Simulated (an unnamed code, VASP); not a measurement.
**Hf2Si: VASP beside the unnamed code**

```
Hf Si
1.0
     0.00000    3.01630    3.01630
     3.01630    0.00000    3.01630
     3.01630    3.01630    0.00000
Hf Si
2 1
Direct
  0.25000 0.25000 0.25000
  0.75000 0.75000 0.75000
  0.00000 0.00000 0.00000
```

Alike in both runs: task relaxation of cell and atoms; functional r2SCAN; k mesh 6 × 6 × 6; occupations gaussian, width 0.1 eV; no spin polarisation.

|  | VASP | unnamed code |
| --- | --- | --- |
| version | VASP 6.6.1 | unnamed code |
| potentials or method | VASP PAW PBE potentials, release 64 (Hf_pv, Si) | scalar-relativistic, plane waves, PAW |
| plane-wave cutoff (eV) | 550 | 500 |
| valence electrons in the cell | 24 | 56 |

```csv
,VASP,unnamed code,unnamed code less VASP
"gap on the k mesh at the Fermi level, each at its own relaxed structure (eV)",none,none,-
relaxed volume (Å³/atom),20.55,20.61,+0.057
relaxed length of the cell vector where the two differ most in proportion (Å),4.434,4.438,+0.0041
```

VASP's potentials were made for PBE, not for r2SCAN. A gap of «none» marks a metal or a gap that the smearing closes. VASP's potentials hold 24 valence electrons a cell and the unnamed code's 56, so a difference there can come from the potentials and not from the codes.

Neither program's run includes spin-orbit coupling.

Run times:

- unnamed code: 32 s of wall time on 1 thread of an Arm Neoverse V1, started by `dft run input.yaml --threads 1 --pin off --max-ram 3072MiB --backend cpu --events-out ev --progress --plain --runs-dir out`.

Each run was timed once on a host shared with other jobs, which can slow it. The unnamed code's time covers its whole relaxation, of 5 steps. The unnamed code was a development build. These times show the scale of the cost.
